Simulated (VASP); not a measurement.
Input of a VASP 6.6.1 run:

INCAR

```
SYSTEM = Ti
ALGO = Normal
EDIFF = 1E-6
ENCUT = 500
GGA = PS
GGA_COMPAT = .False.
ISIF = 2
ISMEAR = 1
LASPH = .True.
LCHARG = .False.
LREAL = .False.
LWAVE = .False.
NBANDS = 32
NELM = 120
PREC = Accurate
SIGMA = 0.05
```

Contents of KPOINTS:

```
k-points
0
Gamma
  4 4 4
  0 0 0
```

Contents of POSCAR:

```
Ti
1.0
    4.0582446498      0.0000000000      0.0000000000
    0.0000000000      4.0582446498      0.0000000000
    0.0000000000      0.0000000000      4.0582446498
Ti
4
Direct
    0.0000000000      0.0000000000      0.0000000000
    0.0000000000      0.5000000000      0.5000000000
    0.5000000000      0.0000000000      0.5000000000
    0.5000000000      0.5000000000      0.0000000000
```

Potentials or basis: VASP PAW PBE potentials, release 64 (Ti_sv).

Run with:

```bash
$ cat potpaw_PBE.64/Ti_sv/POTCAR > POTCAR
$ mpirun -np 1 vasp_std > vasp.out
```

Q: What does it give for the band gap on the k mesh?

A: Zero (bands 24 and 25 overlap by 1.29 eV).

Q: Predict the pressure.

A: -0.4 GPa.

Caveat: the k points lie up to 0.39 Å⁻¹ apart, too coarse for converged energies and pressures of a metal; the PAW data sets were made with another functional, which shifts forces and pressure a little.

The PBEsol single point behind this (4 atoms in its input) took 29 s (wall time) on one MPI rank of Intel Xeon (Emerald Rapids). The host was shared, so the time is rough.
